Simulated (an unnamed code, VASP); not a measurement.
One calculation of Mn, two programs

The input POSCAR:

```
Mn
1.0
    0.0000000000      2.5543709418      2.5543709418
    2.5543709418      0.0000000000      2.5543709418
    2.5543709418      2.5543709418      0.0000000000
Mn
2
Direct
    1.0000000000      0.0000000000      0.0000000000
    0.5000000000      0.5000000000      0.5000000000
```

INCAR.step1

```
PREC     = Accurate       # precision mode
ENCUT    = 520            # plane-wave cutoff, eV
EDIFF    = 1E-5           # SCF threshold, eV
ISMEAR   = -1             # smearing method
SIGMA    = 0.1            # smearing width, eV
LREAL    = F              # projectors in reciprocal space
LASPH    = T              # aspherical terms in the spheres
NELM     = 150            # most SCF steps
ALGO     = Normal         # electronic algorithm
ISIF     = 2              # what is computed and relaxed
LWAVE    = T              # write WAVECAR
ISPIN    = 2              # spin polarisation
MAGMOM   = 3.708 -3.708   # initial moments
LORBIT   = 11             # projections on sites
LMAXMIX  = 4              # l up to which the mixer works
GGA      = PE             # functional
NBANDS   = 24             # bands
KPAR     = 4
```

INCAR.step2

```
PREC     = Accurate       # precision mode
ENCUT    = 520            # plane-wave cutoff, eV
EDIFF    = 1E-6           # SCF threshold, eV
ISMEAR   = -1             # smearing method
SIGMA    = 0.1            # smearing width, eV
LREAL    = F              # projectors in reciprocal space
LASPH    = T              # aspherical terms in the spheres
NELM     = 150            # most SCF steps
ALGO     = Normal         # electronic algorithm
ISIF     = 2              # what is computed and relaxed
LWAVE    = F              # write WAVECAR
LCHARG   = T              # write CHGCAR
ISPIN    = 2              # spin polarisation
MAGMOM   = 3.708 -3.708   # initial moments
LORBIT   = 11             # projections on sites
LMAXMIX  = 4              # l up to which the mixer works
METAGGA  = R2SCAN         # meta-GGA
LHFCALC  = T              # exact exchange
AEXX     = 0.25           # exact-exchange fraction
LMIXTAU  = T            
PRECFOCK = Normal       
LVHAR    = T            
ISTART   = 1            
NBANDS   = 24             # bands
KPAR     = 4
```

KPOINTS

```
regular mesh
0
Gamma
  6 6 6
```

Input for the unnamed code:

```yaml
crystal:
  lattice:
    - [0.0, 2.5543709418, 2.5543709418]
    - [2.5543709418, 0.0, 2.5543709418]
    - [2.5543709418, 2.5543709418, 0.0]
  atoms:
    - { symbol: Mn, position: [1.0, 0.0, 0.0], spin: 3.708 }
    - { symbol: Mn, position: [0.5, 0.5, 0.5], spin: -3.708 }
hamiltonian:
  xc: r2scan0
  pseudopotentials:
    kind: paw
    paw:
      Mn: "pseudopotentials/Mn.paw"
basis:
  ecutwfc: 500
  fft_grid_basis: typed
kpoints:
  mp_grid: { grid: [6, 6, 6], shift: [0, 0, 0] }
magnetization:
  spin_polarized: true
scf:
  occupations: { method: fermi_dirac, width: 0.1 }
output:
  write_density: true
  write_potential: true
  elf: true
  volumetric_format: npy
```

Alike in both runs: task single point; functional r2SCAN0; k mesh 6 × 6 × 6; occupations fermi-dirac, width 0.1 eV; collinear spin.

|  | VASP | unnamed code |
| --- | --- | --- |
| version | VASP 6.6.1 | unnamed code |
| potentials or method | VASP PAW PBE potentials, release 64 (Mn_pv) | plane waves (500 eV) with PAW, scalar-relativistic |
| plane-wave cutoff (eV) | 520 | 500 |
| valence electrons in the cell | 26 | 30 |

VASP gave:

```
net moment per atom (μB)                                      : 0.00
size of the moment on the site where the two differ most (μB) : 4.31
```

Question: What did the unnamed code give for the same quantities?

Answer: net moment per atom (μB): 0.00; size of the moment on the site where the two differ most (μB): 4.22.

VASP's potentials were made for PBE, not for r2SCAN0. Site moments also hang on the region over which each program counts them. The functional is the same, so the differences come from potentials, cutoffs and numerics. VASP's potentials hold 26 valence electrons a cell and the unnamed code's 30, so a difference there can come from the potentials and not from the codes. The unnamed code's warnings: filled band counts differ across k points, stability check not made.

Run times:

- unnamed code: 26 s of wall time on 4 threads of an Arm Neoverse V1, started by `dft run input.yaml --threads 4 --pin off --max-ram 8192MiB --backend cpu --events-out ev --progress --plain --runs-dir out`.

Each time is that of a single run on a shared host, so it is rough. A run may also have computed things that aren't shown. The unnamed code was a development build. These times show the scale of the cost.
